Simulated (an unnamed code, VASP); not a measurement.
**Two plane-wave programs on W**

```
CELL_PARAMETERS angstrom
-1.59178 1.59178 1.59178
1.59178 -1.59178 1.59178
1.59178 1.59178 -1.59178
ATOMIC_POSITIONS crystal
W 0.00000 0.00000 0.00000
```

Alike in both runs: functional PBE; k mesh 18 × 18 × 18; occupations gaussian, width 0.1 eV; no spin polarisation.

The unnamed code relaxed the structure, and its values are those at the end. VASP's run is a single point on that final structure, the one shown.

|  | VASP | unnamed code |
| --- | --- | --- |
| version | VASP 6.6.1 | unnamed code |
| potentials or method | VASP PAW PBE potentials, release 64 (W_sv) | scalar-relativistic, plane waves, PAW |
| plane-wave cutoff (eV) | 500 | 420 |
| valence electrons in the cell | 14 | 14 |

The unnamed code gave:

```
gap on the k mesh at the Fermi level (eV) : none
pressure (GPa)                            : 0.0
```

Q: Which values does VASP return?

A: gap on the k mesh at the Fermi level (eV): none; pressure (GPa): 0.5.

A gap of «none» marks a metal or a gap that the smearing closes.

Spin-orbit coupling is off throughout.

How long it took:

|  | unnamed code | VASP |
| --- | --- | --- |
| wall time | 19 s | not given |
| run on | 1 thread | 1 core |
| processor | Arm Neoverse N1 | Intel Xeon 8259CL |
| launch command | `dft run input.yaml --threads 1 --pin off --max-ram 3072MiB --backend cpu --events-out ev --progress --plain --runs-dir out` | `mpirun -np 1 vasp_std > vasp.out` |

Each run was timed once on a shared host, so it is rough. The unnamed code's time covers its whole relaxation, of 5 steps. The unnamed code was a development build.
